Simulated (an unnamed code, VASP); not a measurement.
One calculation of Ge, two programs

File INCAR:

```
PREC = Accurate
ENCUT = 520
EDIFF = 1E-7
ISMEAR = 0
SIGMA = 0.1
LREAL = F
LASPH = T
NELM = 60
ALGO = Normal
ISIF = 2
LWAVE = F
LCHARG = T
GGA = PE
LELF = T
LVHAR = T
NBANDS = 21
```

Contents of KPOINTS:

```
regular mesh
0
Gamma
  14 14 14
```

The input POSCAR:

```
Ge
1.0
   -2.5744897190      2.5744897190      1.3974126432
    2.5744897190     -2.5744897190      1.3974126432
    2.5744897190      2.5744897190     -1.3974126432
Ge
2
Direct
    0.2500000000      0.7500000000      0.5000000000
    0.5263714534      0.5304149731      0.0405206512
```

Input for the unnamed code:

```yaml
crystal:
  lattice:
    - [-2.574489719, 2.574489719, 1.3974126432]
    - [2.574489719, -2.574489719, 1.3974126432]
    - [2.574489719, 2.574489719, -1.3974126432]
  atoms:
    - { symbol: Ge, position: [0.25, 0.75, 0.5] }
    - { symbol: Ge, position: [0.5263714534, 0.5304149731, 0.0405206512] }
basis:
  ecutwfc: 420
kpoints:
  mp_grid: { grid: [14, 14, 14] }
hamiltonian:
  xc: pbe
scf:
  occupations: { method: gaussian, width: 0.1 }
output:
  forces: true
  stress: true
  eigenvalues: true
```

Change from the starting cell: one atom moved.

Alike in both runs: task single point; functional PBE; k mesh 14 × 14 × 14; occupations gaussian, width 0.1 eV; no spin polarisation.

|  | VASP | unnamed code |
| --- | --- | --- |
| version | VASP 6.6.1 | unnamed code |
| potentials or method | VASP PAW PBE potentials, release 64 (Ge_d) | scalar-relativistic, plane waves, PAW |
| plane-wave cutoff (eV) | 520 | 420 |
| valence electrons in the cell | 28 | 28 |

VASP gave:

| Item | Value |
| --- | --- |
| gap on the k mesh at the Fermi level (eV) | none |
| pressure (GPa) | 3.8 |
| traceless stress, the component that is largest in VASP (GPa) | -0.74 |
| rms of the force components (eV/Å) | 0.346 |

Estimate the unnamed code's values.

gap on the k mesh at the Fermi level (eV): none; pressure (GPa): 3.9; traceless stress, the component that is largest in VASP (GPa): -0.74; rms of the force components (eV/Å): 0.345.

Atom by atom the forces differ by 0.001 eV/Å (rms over components). A gap of «none» marks a metal or a gap that the smearing closes.

Time and hardware:

|  | unnamed code | VASP |
| --- | --- | --- |
| wall time | 69 s | not given |
| run on | 1 thread | 1 core |
| processor | not recorded | Intel Xeon 8259CL |
| launch command | `dft run input.yaml --threads 1 --pin off --max-ram 1331MiB --backend cpu --events-out ev --progress --plain --runs-dir out` | `mpirun -np 1 vasp_std > vasp.out` |

Each run was timed once on a host shared with other jobs, which can slow it. A run may also have computed things that aren't shown. The unnamed code was a development build.
